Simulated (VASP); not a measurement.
# Au in VASP: single point with PBE

Aim: the single point of Au with PBE.

Program: VASP 6.6.1. These are calculated values, not measurements. Logs are shortened: lines on timing, memory, paths and dates and some standing lists are left out, and cuts for length are marked.

## (1) The cell of the first run

The cell holds a slab with vacuum, 10 atoms: a = 2.940 Å, b = 4.158 Å, c = 28.231 Å, α = 90.00°, β = 90.00°, γ = 90.00°.

## (2) Single point, PBE

INCAR

```
SYSTEM = Au
PREC     = Accurate       ! precision mode
ENCUT    = 520            ! plane-wave cutoff, eV
EDIFF    = 1E-6           ! SCF threshold, eV
ISMEAR   = 0              ! smearing method
SIGMA    = 0.1            ! smearing width, eV
LREAL    = .FALSE.        ! projectors in reciprocal space
LASPH    = .TRUE.         ! aspherical terms in the spheres
NELM     = 100            ! most SCF steps
ALGO     = Normal         ! electronic algorithm
ISIF     = 2              ! what is computed and relaxed
LWAVE    = .FALSE.        ! write WAVECAR
LCHARG   = .FALSE.        ! write CHGCAR
LDIPOL   = .TRUE.       
IDIPOL   = 3            
DIPOL    = 0.5 0.5 0.500
GGA      = PE             ! functional
NBANDS   = 66             ! bands
```

KPOINTS

```
Automatic mesh
0
G
  12 8 1
  0 0 0
```

POSCAR

```
Au
1.0
    2.9402300935      0.0000000000      0.0000000000
    0.0000000000      4.1581132747      0.0000000000
    0.0000000000      0.0000000000     28.2310354205
Au
10
Direct
    0.5000000000      0.5000000000      0.2694784565
    0.0000000000      0.0000000000      0.3147004522
    0.5000000000      0.5000000000      0.3712259517
    0.0000000000      0.0000000000      0.4214007274
    0.5000000000      0.5000000000      0.4745297926
    0.0000000000      0.0000000000      0.5254702186
    0.5000000000      0.5000000000      0.5785992664
    0.0000000000      0.0000000000      0.6287740611
    0.5000000000      0.5000000000      0.6852995148
    0.0000000000      0.0000000000      0.7305215586
```

Potentials or basis: VASP PAW PBE potentials, release 64 (Au).

The run is started by

```console
> cat potpaw_PBE.64/Au/POTCAR > POTCAR
> mpirun -np 1 vasp_std > vasp.out
```

OUTCAR:

```text
SYSTEM = Au
   PREC = Accurate
   ENCUT = 520
   EDIFF = 1E-6
   ISMEAR = 0
   LREAL = .FALSE.
   LASPH = .TRUE.
   NELM = 100
   ISIF = 2
   GGA = PE

 ion  position               nearest neighbor table
   1  0.500  0.500  0.269-   2 2.85   2 2.85   2 2.85   2 2.85   3 2.87
   2  0.000  0.000  0.315-   1 2.85   1 2.85   1 2.85   1 2.85   3 3.01   3 3.01   3 3.01   3 3.01
                             4 3.01
   3  0.500  0.500  0.371-   1 2.87   4 2.91   4 2.91   4 2.91   4 2.91   5 2.92   2 3.01   2 3.01
                             2 3.01   2 3.01
   4  0.000  0.000  0.421-   3 2.91   3 2.91   3 2.91   3 2.91   6 2.94   5 2.96   5 2.96   5 2.96
                             5 2.96   2 3.01
   5  0.500  0.500  0.475-   3 2.92   6 2.92   6 2.92   6 2.92   6 2.92   7 2.94   4 2.96   4 2.96
                             4 2.96   4 2.96
   6  0.000  0.000  0.525-   8 2.92   5 2.92   5 2.92   5 2.92   5 2.92   4 2.94   7 2.96   7 2.96
                             7 2.96   7 2.96
   7  0.500  0.500  0.579-   8 2.91   8 2.91   8 2.91   8 2.91   5 2.94   6 2.96   6 2.96   6 2.96
                             6 2.96   9 3.01
   8  0.000  0.000  0.629-  10 2.87   7 2.91   7 2.91   7 2.91   7 2.91   6 2.92   9 3.01   9 3.01
                             9 3.01   9 3.01
   9  0.500  0.500  0.685-  10 2.85  10 2.85  10 2.85  10 2.85   8 3.01   8 3.01   8 3.01   8 3.01
                             7 3.01
  10  0.000  0.000  0.731-   9 2.85   9 2.85   9 2.85   9 2.85   8 2.87

  LATTYP: Found a simple orthorhombic cell.
 ALAT       =     2.9402300935
 B/A-ratio  =     1.4142135624
 C/A-ratio  =     9.6016415460

  Lattice vectors:

 A1 = (   2.9402300935,   0.0000000000,   0.0000000000)
 A2 = (   0.0000000000,   4.1581132747,   0.0000000000)
 A3 = (   0.0000000000,   0.0000000000,  28.2310354205)

Analysis of symmetry for initial positions (statically):
=====================================================================
 Subroutine PRICEL returns:
 Original cell was already a primitive cell.

 Routine SETGRP: Setting up the symmetry group for a
 simple orthorhombic supercell.

 Subroutine GETGRP returns: Found  8 space group operations
 (whereof  4 operations were pure point group operations)
 out of a pool of  8 trial point group operations.

The static configuration has the point symmetry C_2v.
 The point group associated with its full space group is D_2h.

Analysis of symmetry for dynamics (positions and initial velocities):
=====================================================================
 Subroutine PRICEL returns:
 Original cell was already a primitive cell.

 Routine SETGRP: Setting up the symmetry group for a
 simple orthorhombic supercell.
[... 142 lines left out ...]
     AMIX_MAG =   1.60;   BMIX_MAG =  1.00
  volume/ion in A,a.u.               =      34.51       232.92
  Fermi-wavevector in a.u.,A,eV,Ry     =   1.118247  2.113180 17.013751  1.250475
  Thomas-Fermi vector in A             =   2.254876
   LORBIT       =      0    0 simple, 1 ext, 2 COOP (PROOUT), +10 PAW based schemes
   GGA     = PE    functional components
   LHFCALC =     F    Hartree Fock is set to
   AEXX    =    0.0000 exact exchange contribution
   IVDW    =     0    specifies the selected vdW correction
   LEPSILON=     F    determine dielectric tensor
   LRPA    =     F    only Hartree local field effects (RPA)
 non-spin polarized calculation
 Gauss-broadening in eV      SIGMA  =   0.10
  energy-cutoff  :      520.00
  volume of cell :      345.15
 maximum number of plane-waves:      9389
 NGX is ok and might be reduce to    24

 dipolmoment           0.000000      0.000000     -0.000000 electrons x Angstroem

 number of electron     109.9999981 magnetization

 dipolmoment           0.000000      0.000000      0.000012 electrons x Angstroem

 Free energy of the ion-electron system (eV)
  ---------------------------------------------------
  ext. energy  EPLUGINS =         0.00000000
  ---------------------------------------------------
  free energy    TOTEN  =       -30.84454157 eV

  energy without entropy =      -30.83299667  energy(sigma->0) =      -30.83876912

 E-fermi :   2.0813     XC(G=0):  -7.0595

 val. band max:        2.0419053484   @ k =   0.5000   0.0000   0.0000
 cond. band min:       2.1225773142   @ k =   0.2500   0.3750   0.0000
 fundamental gap:      0.0806719658
 Fermi energy:         2.0812666751

 k-point     1 :       0.0000    0.0000    0.0000
  band No.  band energies     occupation
      1      -7.0195      2.00000
      2      -6.4224      2.00000
      3      -5.6140      2.00000
      4      -4.7136      2.00000
      5      -4.3769      2.00000
      6      -4.1025      2.00000
[... 1645 lines left out ...]
     65       8.1761      0.00000
     66       8.1920      0.00000

 [... further k-points ...]

------------------------ aborting loop because EDIFF is reached ----------------------------------------

 vacuum level on the upper side and lower side of the slab       (xc-potential included)        -0.006        -0.006

  FORCE on cell =-STRESS in cart. coord.  units (eV):
  Direction    XX          YY          ZZ          XY          YZ          ZX
  --------------------------------------------------------------------------------------
  -------------------------------------------------------------------------------------
  Total       -2.9151659     -1.9301352     -0.2810971      0.0000000      0.0000000      0.0000000
  in kB      -13.5322315     -8.9597085     -1.3048560      0.0000000      0.0000000      0.0000000
  external PRESSURE =      -7.9322653 kB  Pullay stress =       0.0000000 kB

 VOLUME and BASIS-vectors are now :
 -----------------------------------------------------------------------------
  energy-cutoff  :      520.00
  volume of cell :      345.15
      direct lattice vectors                 reciprocal lattice vectors
     2.940230093  0.000000000  0.000000000     0.340109436  0.000000000  0.000000000
     0.000000000  4.158113275  0.000000000     0.000000000  0.240493689  0.000000000
     0.000000000  0.000000000 28.231035420     0.000000000  0.000000000  0.035422009

 POSITION                                       TOTAL-FORCE (eV/Angst)
 -----------------------------------------------------------------------------------
      1.47012      2.07906      7.60766         0.000000      0.000000      0.011384
      0.00000      0.00000      8.88432         0.000000      0.000000      0.001137
      1.47012      2.07906     10.48009         0.000000      0.000000      0.001034
      0.00000      0.00000     11.89658         0.000000      0.000000     -0.001292
      1.47012      2.07906     13.39647         0.000000      0.000000     -0.003232
      0.00000      0.00000     14.83457         0.000000      0.000000      0.003232
      1.47012      2.07906     16.33446         0.000000      0.000000      0.001292
      0.00000      0.00000     17.75094         0.000000      0.000000     -0.001034
      1.47012      2.07906     19.34671         0.000000      0.000000     -0.001137
      0.00000      0.00000     20.62338         0.000000      0.000000     -0.011384
 -----------------------------------------------------------------------------------
    total drift:                                0.000000     -0.000000      0.002048

  FREE ENERGIE OF THE ION-ELECTRON SYSTEM (eV)
  ---------------------------------------------------
  free  energy   TOTEN  =       -30.8445415733 eV

  energy  without entropy=      -30.8329966687  energy(sigma->0) =      -30.83876912

 vacuum level on the upper side and lower side of the slab         7.038         7.038
```

OSZICAR:

```text
N       E                     dE             d eps       ncg     rms          rms(c)
DAV:   1     0.747463631553E+03    0.74746E+03   -0.52374E+04  4620   0.149E+03
DAV:   2     0.217329120421E+01   -0.74529E+03   -0.69515E+03  5220   0.309E+02
DAV:   3    -0.324750493880E+02   -0.34648E+02   -0.33268E+02  5212   0.597E+01
DAV:   4    -0.333440466087E+02   -0.86900E+00   -0.86396E+00  5484   0.939E+00
DAV:   5    -0.333657672638E+02   -0.21721E-01   -0.21691E-01  5366   0.153E+00    0.233E+01
DAV:   6    -0.310925578780E+02    0.22732E+01   -0.74823E+00  5098   0.153E+01    0.162E+01
DAV:   7    -0.317605311411E+02   -0.66797E+00   -0.59991E+00  5006   0.225E+01    0.707E+00
DAV:   8    -0.312752294830E+02    0.48530E+00   -0.75755E+00  5238   0.285E+01    0.472E+00
DAV:   9    -0.308509995758E+02    0.42423E+00   -0.12065E+00  5180   0.103E+01    0.872E-01
DAV:  10    -0.308445971648E+02    0.64024E-02   -0.15397E-01  5198   0.221E+00    0.361E-01
DAV:  11    -0.308447280181E+02   -0.13085E-03   -0.77860E-03  5114   0.497E-01    0.240E-01
DAV:  12    -0.308447231975E+02    0.48206E-05   -0.57986E-04  5308   0.133E-01    0.203E-01
DAV:  13    -0.308445763187E+02    0.14688E-03   -0.35628E-04  5078   0.141E-01    0.558E-02
DAV:  14    -0.308445393103E+02    0.37008E-04   -0.33766E-04  5096   0.143E-01    0.495E-02
DAV:  15    -0.308445422740E+02   -0.29637E-05   -0.30721E-05  4926   0.268E-02    0.389E-02
DAV:  16    -0.308445406740E+02    0.16000E-05   -0.24271E-06  3240   0.120E-02    0.297E-02
DAV:  17    -0.308445415561E+02   -0.88205E-06   -0.15410E-05  4972   0.222E-02    0.844E-03
DAV:  18    -0.308445415733E+02   -0.17226E-07   -0.11559E-06  3104   0.623E-03
   1 F= -.30844542E+02 E0= -.30838769E+02  d E =-.115449E-01
```

stdout:

```text
POSCAR found type information on POSCAR Au
 POSCAR found :  1 types and      10 ions
 scaLAPACK will be used
 LDA part: xc-table for (Slater+PW92), standard interpolation
 POSCAR, INCAR and KPOINTS ok, starting setup
 FFT: planning ... GRIDC
 FFT: planning ... GRID_SOFT
 FFT: planning ... GRID
 WAVECAR not read
 entering main loop
```

Run time: 22 min. Hardware: 1 thread of Intel Xeon Platinum 8488C (Sapphire Rapids), shared host; peak memory 0.76 GiB.

Results:

| Item | Value |
| --- | --- |
| Free energy | -30.8445 eV |
| Largest force | 0.011 eV/Å |
| Band gap on the k mesh | zero (bands 55 and 56 overlap by 4.31 eV) |

Forces on the atoms (eV/Å):
```
Au   0.000  0.000  0.011
Au   0.000  0.000  0.001
Au   0.000  0.000  0.001
Au   0.000  0.000 -0.001
Au   0.000  0.000 -0.003
Au   0.000  0.000  0.003
Au   0.000  0.000  0.001
Au   0.000  0.000 -0.001
Au   0.000  0.000 -0.001
Au   0.000  0.000 -0.011
```

Levels at points of the mesh, in eV from the Fermi level:
```tsv
k point	band 52	band 53	band 54	band 55	band 56	band 57	band 58	band 59
(0.00, 0.00, 0.00)	-1.86	-1.62	-1.59	-1.35	-0.45	0.92	1.70	2.54
(0.50, 0.00, 0.00)	-0.26	-0.04	-0.04	0.28	0.28	0.68	0.68	1.46
(0.00, 0.50, 0.00)	-1.92	-1.87	-1.87	-1.82	-1.82	-1.41	-1.41	-0.42
(0.50, 0.50, 0.00)	-0.13	1.10	1.10	2.49	2.49	2.79	2.79	2.86
```

Caveat: spin-orbit coupling is left out, which moves the levels of the heavy elements.

The gap in the log of VASP goes by the Fermi energy; the results here count the filled bands.